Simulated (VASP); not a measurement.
# Si40H16C in VASP: a series of runs

The runs below take Si40H16C through single point, with PBEsol.

Everything below comes from runs of VASP 6.6.1. Logs are shortened: lines on timing, memory, paths and dates and some standing lists are left out, and cuts for length are marked.

**1. The cell of the first run**

The cell holds a slab with vacuum, 57 atoms: a = 7.679 Å, b = 15.358 Å, c = 19.256 Å, α = 90.00°, β = 90.00°, γ = 90.00°.

**2. Single point, PBEsol, collinear spin**

INCAR reads:

```
PREC = Accurate
ENCUT = 520
EDIFF = 1E-6
ISMEAR = -1
SIGMA = 0.02
LREAL = Auto
LASPH = True
NELM = 150
ALGO = Normal
ISIF = 2
LWAVE = False
LCHARG = False
ISPIN = 2
MAGMOM = 0 0 0 0 0 0 0 0 0 0 0 0 0 0 0 0 0 0 0 0 0 0 0 0 0 0 0 0 0 0 0 0 0 0 0 0 0 0 0 0 0 0 0 0 0 0 0 0 0 0 0 0 0 0 0 0 1
LORBIT = 11
GGA = PS
NBANDS = 128
LUSENCCL = False
```

KPOINTS reads:

```
Automatic mesh
0
Gamma
  2 1 1
```

POSCAR reads:

```
Si40H16C
1.0
    7.6791800000      0.0000000000      0.0000000000
    0.0000000000     15.3583590000      0.0000000000
    0.0000000000      0.0000000000     19.2555000000
H Si C
16 40 1
Direct
    0.4093920000      0.0000000000      0.0519332000
    0.0906080000      0.0000000000      0.0519332000
    0.9093920000      0.0000000000      0.0519332000
    0.5906080000      0.0000000000      0.0519332000
    0.4093920000      0.2500000000      0.0519332000
    0.0906080000      0.2500000000      0.0519332000
    0.9093920000      0.2500000000      0.0519332000
    0.5906080000      0.2500000000      0.0519332000
    0.4093920000      0.5000000000      0.0519332000
    0.0906080000      0.5000000000      0.0519332000
    0.9093920000      0.5000000000      0.0519332000
    0.5906080000      0.5000000000      0.0519332000
    0.4093920000      0.7500000000      0.0519332000
    0.0906080000      0.7500000000      0.0519332000
    0.9093920000      0.7500000000      0.0519332000
    0.5906080000      0.7500000000      0.0519332000
    0.2500000000      0.0000000000      0.0968814000
    0.7500000000      0.0000000000      0.0968814000
    0.2500000000      0.2500000000      0.0968814000
    0.7500000000      0.2500000000      0.0968814000
    0.2500000000      0.5000000000      0.0968814000
    0.7500000000      0.5000000000      0.0968814000
    0.2500000000      0.7500000000      0.0968814000
    0.7500000000      0.7500000000      0.0968814000
    0.2496210600      0.1252439941      0.1636135192
    0.7495630479      0.1252704647      0.1635827302
    0.2490513744      0.3750558471      0.1694521623
    0.7474197774      0.3739969627      0.1677029981
    0.2525555655      0.6251015250      0.1639479212
    0.7510296793      0.6248228016      0.1650757719
    0.2506647768      0.8748132240      0.1694168150
    0.7472319575      0.8752982766      0.1683348812
   -0.0005316320      0.1221225976      0.2309905750
    0.4995922473      0.1214964156      0.2311285354
   -0.0045266072      0.3752861022      0.2395089446
    0.5010007064      0.3768882116      0.2412259610
    0.0048163525      0.6227641984      0.2332915590
    0.5000686437      0.6220581717      0.2340689737
   -0.0031329109      0.8792049887      0.2392235243
    0.5008170616      0.8757067439      0.2423249508
   -0.0012034312      0.0059977836      0.3089047019
    0.4999483157      0.0051861060      0.3092600788
   -0.0018229926      0.2461338325      0.3068365790
    0.5001362149      0.2460216248      0.3069388667
   -0.0090505163      0.5023643767      0.3086006236
    0.5264064412      0.5036412802      0.3120135001
   -0.0011090862      0.7502064813      0.3052386812
    0.5035825619      0.7452533886      0.3100341992
    0.2492397176      0.0326109698      0.3774070749
    0.7495360757      0.0316930296      0.3783044413
    0.2490400834      0.1733601989      0.3384830206
    0.7493104385      0.1721285196      0.3390117858
    0.2549513960      0.5327648620      0.3634191897
    0.7648922418      0.5354556853      0.3886863002
    0.2412624229      0.7067084008      0.3675280588
    0.7571229727      0.6771663377      0.3470332587
    0.1722313811      0.6166631603      0.4157496367
```

Potentials or basis: VASP PAW PBE potentials, release 64 (H, Si, C).

Run with:

```
cat potpaw_PBE.64/H/POTCAR potpaw_PBE.64/Si/POTCAR potpaw_PBE.64/C/POTCAR > POTCAR
mpirun -np 1 vasp_std > vasp.out
```

OUTCAR:

```text
PREC = Accurate
   ENCUT = 520
   EDIFF = 1E-6
   ISMEAR = -1
   LREAL = Auto
   LASPH = True
   NELM = 150
   ISIF = 2
   ISPIN = 2
   LORBIT = 11
   GGA = PS

 ion  position               nearest neighbor table
   1  0.409  0.000  0.052-  17 1.50
   2  0.091  0.000  0.052-  17 1.50
   3  0.909  0.000  0.052-  18 1.50
   4  0.591  0.000  0.052-  18 1.50
   5  0.409  0.250  0.052-  19 1.50
   6  0.091  0.250  0.052-  19 1.50
[... 8 lines left out ...]
  15  0.909  0.750  0.052-  24 1.50
  16  0.591  0.750  0.052-  24 1.50
  17  0.250  0.000  0.097-   1 1.50   2 1.50  25 2.31  31 2.38
  18  0.750  0.000  0.097-   3 1.50   4 1.50  26 2.31  32 2.36
  19  0.250  0.250  0.097-   5 1.50   6 1.50  25 2.31  27 2.38
  20  0.750  0.250  0.097-   7 1.50   8 1.50  26 2.31  28 2.34
  21  0.250  0.500  0.097-   9 1.50  10 1.50  29 2.32  27 2.37
  22  0.750  0.500  0.097-  11 1.50  12 1.50  30 2.32  28 2.37
[... 8 lines left out ...]
  31  0.251  0.875  0.169-  39 2.37  23 2.37  17 2.38  40 2.38
  32  0.747  0.875  0.168-  39 2.35  18 2.36  24 2.37  40 2.37
  33  0.999  0.122  0.231-  26 2.32  25 2.32  41 2.33  43 2.40  51 2.93  52 2.93
  34  0.500  0.121  0.231-  25 2.32  26 2.32  42 2.34  44 2.41  52 2.93  51 2.93
  35  0.995  0.375  0.240-  28 2.35  45 2.36  27 2.37  43 2.37
  36  0.501  0.377  0.241-  28 2.36  44 2.38  27 2.38  46 2.38
  37  0.005  0.623  0.233-  29 2.32  30 2.35  45 2.35  47 2.40  56 3.02
  38  0.500  0.622  0.234-  29 2.33  30 2.34  46 2.37  48 2.39  56 3.06
  39  0.997  0.879  0.239-  47 2.35  32 2.35  41 2.36  31 2.37
  40  0.501  0.876  0.242-  32 2.37  42 2.37  31 2.38  48 2.39
  41  0.999  0.006  0.309-  33 2.33  39 2.36  50 2.37  49 2.37
  42  0.500  0.005  0.309-  34 2.34  49 2.37  50 2.37  40 2.37
  43  0.998  0.246  0.307-  52 2.31  51 2.31  35 2.37  33 2.40
  44  0.500  0.246  0.307-  52 2.31  51 2.31  36 2.38  34 2.41
  45  0.991  0.502  0.309-  53 2.33  37 2.35  35 2.36  54 2.38
  46  0.526  0.504  0.312-  53 2.35  38 2.37  36 2.38  54 2.40
  47  0.999  0.750  0.305-  55 2.31  56 2.31  39 2.35  37 2.40
  48  0.504  0.745  0.310-  56 2.32  55 2.37  40 2.39  38 2.39
  49  0.249  0.033  0.377-  51 2.29  41 2.37  42 2.37
  50  0.750  0.032  0.378-  52 2.29  41 2.37  42 2.37
  51  0.249  0.173  0.338-  49 2.29  43 2.31  44 2.31  33 2.93  34 2.93
  52  0.749  0.172  0.339-  50 2.29  43 2.31  44 2.31  34 2.93  33 2.93
  53  0.255  0.533  0.363-  57 1.75  45 2.33  46 2.35  55 2.67
  54  0.765  0.535  0.389-  56 2.32  45 2.38  46 2.40
  55  0.241  0.707  0.368-  57 1.75  47 2.31  48 2.37  53 2.67
  56  0.757  0.677  0.347-  47 2.31  54 2.32  48 2.32  37 3.02  38 3.06
  57  0.172  0.617  0.416-  55 1.75  53 1.75

  LATTYP: Found a simple orthorhombic cell.
 ALAT       =     7.6791800000
 B/A-ratio  =     1.9999998698
 C/A-ratio  =     2.5074942898

  Lattice vectors:

 A1 = (   7.6791800000,   0.0000000000,   0.0000000000)
 A2 = (   0.0000000000,  15.3583590000,   0.0000000000)
 A3 = (   0.0000000000,   0.0000000000,  19.2555000000)

Analysis of symmetry for initial positions (statically):
=====================================================================
 Subroutine PRICEL returns:
 Original cell was already a primitive cell.

 Routine SETGRP: Setting up the symmetry group for a
 simple orthorhombic supercell.

 Subroutine GETGRP returns: Found  1 space group operations
 (whereof  1 operations were pure point group operations)
 out of a pool of  8 trial point group operations.

The static configuration has the point symmetry C_1 .

Analysis of symmetry for dynamics (positions and initial velocities):
=====================================================================
 Subroutine PRICEL returns:
 Original cell was already a primitive cell.

 Routine SETGRP: Setting up the symmetry group for a
 simple orthorhombic supercell.

 Subroutine GETGRP returns: Found  1 space group operations
 (whereof  1 operations were pure point group operations)
 out of a pool of  8 trial point group operations.

The dynamic configuration has the point symmetry C_1 .

[... 47 lines left out ...]
  ---------------------------------------------------
  free energy    TOTEN  =      -274.01643033 eV

  energy without entropy =     -274.01642799  energy(sigma->0) =     -274.01642916

 E-fermi :  -0.7308     XC(G=0):  -4.3378

 val. band max:       -0.9782846354   @ k =   0.5000   0.0000   0.0000
 cond. band min:      -0.4839414598   @ k =   0.0000   0.0000   0.0000
 fundamental gap:      0.4943431755
 Fermi energy:        -0.7307893171

 spin component 1

 k-point     1 :       0.0000    0.0000    0.0000
  band No.  band energies     occupation
      1     -13.2172      1.00000
      2     -12.7067      1.00000
      3     -12.0964      1.00000
      4     -11.7732      1.00000
      5     -11.3767      1.00000
      6     -10.9870      1.00000
[... 199 lines left out ...]
    101       1.1523      0.00000
    102       1.2673      0.00000
 Fermi energy:        -0.7307893171

 spin component 2

 k-point     1 :       0.0000    0.0000    0.0000
  band No.  band energies     occupation
      1     -13.2172      1.00000
      2     -12.7067      1.00000
      3     -12.0964      1.00000
      4     -11.7732      1.00000
      5     -11.3767      1.00000
      6     -10.9870      1.00000
[... 199 lines left out ...]
    101       1.1523      0.00000
    102       1.2673      0.00000
 [bands above 102 left out]

------------------------ aborting loop because EDIFF is reached ----------------------------------------

  FORCE on cell =-STRESS in cart. coord.  units (eV):
  Direction    XX          YY          ZZ          XY          YZ          ZX
  --------------------------------------------------------------------------------------
  -------------------------------------------------------------------------------------
  Total       33.5228318     -0.2639518      1.0471301      0.1853942      0.0584158     -0.0770355
  in kB       23.6503089     -0.1862176      0.7387487      0.1307953      0.0412122     -0.0543485
  external PRESSURE =       8.0676133 kB  Pullay stress =       0.0000000 kB

 VOLUME and BASIS-vectors are now :
 -----------------------------------------------------------------------------
  energy-cutoff  :      520.00
  volume of cell :     2270.99
      direct lattice vectors                 reciprocal lattice vectors
     7.679180000  0.000000000  0.000000000     0.130222237  0.000000000  0.000000000
     0.000000000 15.358359000  0.000000000     0.000000000  0.065111123  0.000000000
     0.000000000  0.000000000 19.255500000     0.000000000  0.000000000  0.051933214

 POSITION                                       TOTAL-FORCE (eV/Angst)
 -----------------------------------------------------------------------------------
      3.14379      0.00000      1.00000        -0.452245     -0.064797     -0.066081
      0.69580      0.00000      1.00000         0.448821     -0.100233     -0.051941
      6.98338      0.00000      1.00000        -0.453119     -0.090974     -0.061276
      4.53539      0.00000      1.00000         0.464828     -0.044008     -0.087937
      3.14379      3.83959      1.00000        -0.489936      0.089965     -0.041655
      0.69580      3.83959      1.00000         0.475803      0.097316     -0.045254
[... 49 lines left out ...]
      5.81408     10.40016      6.68230        -0.005653      0.017130      0.000905
      1.32260      9.47093      8.00547        -0.034326      0.025703      0.058330
 -----------------------------------------------------------------------------------
    total drift:                               -0.001076     -0.010716     -0.011974

  FREE ENERGIE OF THE ION-ELECTRON SYSTEM (eV)
  ---------------------------------------------------
  free  energy   TOTEN  =      -274.0164303299 eV

  energy  without entropy=     -274.0164279856  energy(sigma->0) =     -274.01642916

 total charge

# of ion       s       p       d       tot
------------------------------------------
    1        0.557   0.018   0.000   0.576
    2        0.557   0.018   0.000   0.575
    3        0.557   0.018   0.000   0.575
    4        0.558   0.018   0.000   0.576
    5        0.557   0.018   0.000   0.575
    6        0.557   0.018   0.000   0.575
[... 49 lines left out ...]
   56        0.808   0.822   0.000   1.631
   57        0.922   1.429   0.000   2.351
--------------------------------------------------
tot         40.369  39.000   0.000  79.369

 magnetization (x)

# of ion       s       p       d       tot
------------------------------------------
    1       -0.000  -0.000   0.000  -0.000
    2       -0.000  -0.000   0.000  -0.000
    3       -0.000  -0.000   0.000  -0.000
    4       -0.000  -0.000   0.000  -0.000
    5       -0.000  -0.000   0.000  -0.000
    6       -0.000  -0.000   0.000  -0.000
[... 49 lines left out ...]
   56        0.000   0.000   0.000   0.000
   57        0.000   0.000   0.000   0.000
--------------------------------------------------
tot          0.000   0.000   0.000   0.000
```

Wall time 3.5 min (1 × NVIDIA H100 80GB with 1 thread of Intel Xeon Platinum 8481C at 2.70GHz (Sapphire Rapids), shared host); peak memory 2.9 GiB.

What came out:

| Property | Result |
| --- | --- |
| Free energy | -274.0164 eV |
| Largest force | 0.521 eV/Å |
| Band gap on the k mesh | 0.49 eV (least direct gap 0.56 eV) |
| Net moment | 0.00 μB per cell |
| Valence electrons inside the program's atomic spheres | H 0.58, 0.57 (each value once); Si 1.75, 1.76, 1.74, 1.68, 1.69, 1.73, 1.72, 1.67, 1.66, 1.70, 1.64, 1.63 (each value once); C 2.35 |

Forces in eV/Å, atoms in the order of the input:
```
H   -0.452 -0.065 -0.066
H    0.449 -0.100 -0.052
H   -0.453 -0.091 -0.061
H    0.465 -0.044 -0.088
H   -0.490  0.090 -0.042
H    0.476  0.097 -0.045
H   -0.481  0.075 -0.057
H    0.513  0.042 -0.080
H   -0.466 -0.090 -0.057
H    0.472 -0.066 -0.049
H   -0.471 -0.079 -0.054
H    0.459 -0.039 -0.046
H   -0.485  0.087 -0.059
H    0.475  0.049 -0.037
H   -0.474  0.058 -0.047
H    0.476  0.016 -0.037
Si   0.053 -0.240  0.117
Si  -0.080 -0.154  0.011
Si   0.021  0.245  0.125
Si  -0.071  0.117 -0.074
Si   0.005 -0.205  0.152
Si   0.010 -0.171  0.148
Si   0.059  0.277  0.121
Si   0.001  0.179  0.188
Si   0.000  0.006  0.002
Si  -0.002  0.005  0.003
Si  -0.004  0.001 -0.006
Si   0.002  0.010  0.004
Si  -0.001  0.002  0.000
Si   0.002 -0.001  0.006
Si   0.004  0.003 -0.009
Si  -0.001 -0.002  0.003
Si   0.003 -0.002  0.003
Si   0.000 -0.002  0.000
Si   0.001 -0.001  0.001
Si  -0.006 -0.007  0.003
Si   0.004  0.001 -0.004
Si  -0.009 -0.003  0.004
Si   0.009 -0.002  0.005
Si  -0.013 -0.004  0.003
Si  -0.003 -0.006  0.004
Si   0.001 -0.007  0.004
Si   0.002  0.015  0.002
Si  -0.003  0.015 -0.002
Si  -0.005 -0.005 -0.002
Si   0.014 -0.001  0.007
Si   0.005  0.006 -0.007
Si   0.008  0.010  0.000
Si  -0.003 -0.014  0.017
Si  -0.002 -0.020  0.018
Si   0.002  0.003 -0.008
Si   0.001  0.006  0.003
Si   0.022 -0.057 -0.041
Si  -0.002 -0.018  0.024
Si   0.003  0.034 -0.007
Si  -0.006  0.017  0.001
C   -0.034  0.026  0.058
```

Levels at points of the mesh, in eV from the valence-band top:
Spin up:
```csv
k point,band 87,band 88,band 89,band 90,band 91,band 92,band 93,band 94
"(0.00, 0.00, 0.00)",-0.57,-0.38,-0.30,-0.07,0.49,0.63,0.67,0.92
"(0.50, 0.00, 0.00)",-0.52,-0.20,-0.18,0.00,0.92,1.23,1.25,1.32
```
Spin down:
| k point | band 86 | band 87 | band 88 | band 89 | band 90 | band 91 | band 92 | band 93 | band 94 | band 95 |
| --- | --- | --- | --- | --- | --- | --- | --- | --- | --- | --- |
| (0.00, 0.00, 0.00) | -0.64 | -0.57 | -0.38 | -0.30 | -0.07 | 0.49 | 0.63 | 0.67 | 0.92 | 1.12 |
| (0.50, 0.00, 0.00) | -0.76 | -0.52 | -0.20 | -0.18 | 0.00 | 0.92 | 1.23 | 1.25 | 1.32 | 1.42 |

Caveat: there is no dipole correction, which matters where the two faces differ; the PAW data sets were made with another functional, which shifts forces and pressure a little.

[end of part 1 of 2]
